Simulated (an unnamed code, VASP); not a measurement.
## Two plane-wave programs on Ni

INCAR

```
SYSTEM = Ni
PREC = Accurate ; ENCUT = 520
EDIFF = 1E-7 ; ISMEAR = -1
SIGMA = 0.05 ; LREAL = .False.
LASPH = .True. ; NELM = 150
ALGO = Normal ; ISIF = 2
LWAVE = .False. ; LCHARG = .True.
ISPIN = 2 ; MAGMOM = 0.527 0.527
LORBIT = 11 ; LMAXMIX = 4
GGA = PS ; LELF = .True.
LVHAR = .True. ; NBANDS = 21
```

File KPOINTS:

```
Automatic mesh
0
Gamma
  13 13 13
  0 0 0
```

Contents of POSCAR:

```
Ni
1.0
    0.0000000000      2.2848331583      2.2848331583
    2.2848331583      0.0000000000      2.2848331583
    2.2848331583      2.2848331583      0.0000000000
Ni
2
Direct
    0.0000000000      0.0000000000      0.0000000000
    0.5000000000      0.5000000000      0.5000000000
```

Input for the unnamed code:

```yaml
crystal:
  lattice:
    - [0.0, 2.2848331583, 2.2848331583]
    - [2.2848331583, 0.0, 2.2848331583]
    - [2.2848331583, 2.2848331583, 0.0]
  atoms:
    - { symbol: Ni, position: [0.0, 0.0, 0.0], spin: 0.527 }
    - { symbol: Ni, position: [0.5, 0.5, 0.5], spin: 0.527 }
hamiltonian:
  xc: pbesol
  pseudopotentials:
    kind: paw
    paw:
      Ni: "pseudopotentials/Ni.paw"
basis:
  ecutwfc: 420
  fft_grid_basis: typed
kpoints:
  mp_grid: { grid: [13, 13, 13], shift: [0, 0, 0] }
magnetization:
  spin_polarized: true
scf:
  occupations: { method: fermi_dirac, width: 0.05 }
  lower_state_search: "off"
output:
  stress: true
```

Alike in both runs: task single point; functional PBEsol; k mesh 13 × 13 × 13; occupations fermi-dirac, width 0.05 eV; collinear spin.

```csv
,VASP,unnamed code
version,VASP 6.6.1,unnamed code
potentials or method,"VASP PAW PBE potentials, release 64 (Ni)","plane waves (420 eV) with PAW, scalar-relativistic"
plane-wave cutoff (eV),520,420
valence electrons in the cell,20,36
```

The unnamed code gave:

| Item | Value |
| --- | --- |
| pressure (GPa) | 0.9 |
| net moment per atom (μB) | 0.52 |
| size of the moment on the site where the two differ most (μB) | 0.53 |

Task: Estimate VASP's values.

Result: Pressure (GPa): 0.8; net moment per atom (μB): 0.51; size of the moment on the site where the two differ most (μB): 0.51.

VASP's potentials were made for PBE, not for PBEsol, and the unnamed code warns of the same on its side. Site moments also hang on the region over which each program counts them. The functional is the same, so the differences come from potentials, cutoffs and numerics. VASP's potentials hold 20 valence electrons a cell and the unnamed code's 36, so a difference there can come from the potentials and not from the codes.
